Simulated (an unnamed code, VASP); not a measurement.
**TiN in VASP and in the unnamed code**

```xyz
2
Lattice="0.0000 2.0859 2.0859 2.0859 0.0000 2.0859 2.0859 2.0859 0.0000" Properties=species:S:1:pos:R:3 pbc="T T T"
Ti    0.0000    0.0000    0.0000
N     2.0859    2.0859    2.0859
```

Alike in both runs: functional LDA; k mesh 24 × 24 × 24; occupations gaussian, width 0.1 eV; no spin polarisation.

The unnamed code relaxed the structure, and its values are those at the end. VASP's run is a single point on that final structure, the one shown.

|  | VASP | unnamed code |
| --- | --- | --- |
| version | VASP 6.6.1 | unnamed code |
| potentials or method | VASP PAW LDA potentials, release 64 (Ti_sv, N), cutoff 520 eV | scalar-relativistic, plane waves, PAW |
| valence electrons in the cell | 17 | 17 |

|  | VASP | unnamed code | unnamed code less VASP |
| --- | --- | --- | --- |
| gap on the k mesh at the Fermi level (eV) | none | none | - |
| pressure (GPa) | 1.0 | 0.0 | -1.02 |

LDA's correlation is that of Perdew and Zunger in VASP and of Perdew and Wang (1992) in the unnamed code. A gap of «none» marks a metal or a gap that the smearing closes.

Cost of the runs:

|  | VASP | unnamed code |
| --- | --- | --- |
| wall time | not given | 5.4 s |
| run on | 1 core | 4 threads |
| processor | Intel Xeon 6975P-C | Intel Xeon Platinum 8375C (Ice Lake) |
| launch command | `mpirun -np 1 vasp_std > vasp.out` | `dft run input.yaml --threads 4 --pin off --max-ram 10240MiB --backend cpu --events-out ev --progress --plain --runs-dir out` |

Each time is that of a single run on a shared host, so it is rough. The unnamed code's time covers its whole relaxation, of 4 steps. The unnamed code was a development build.
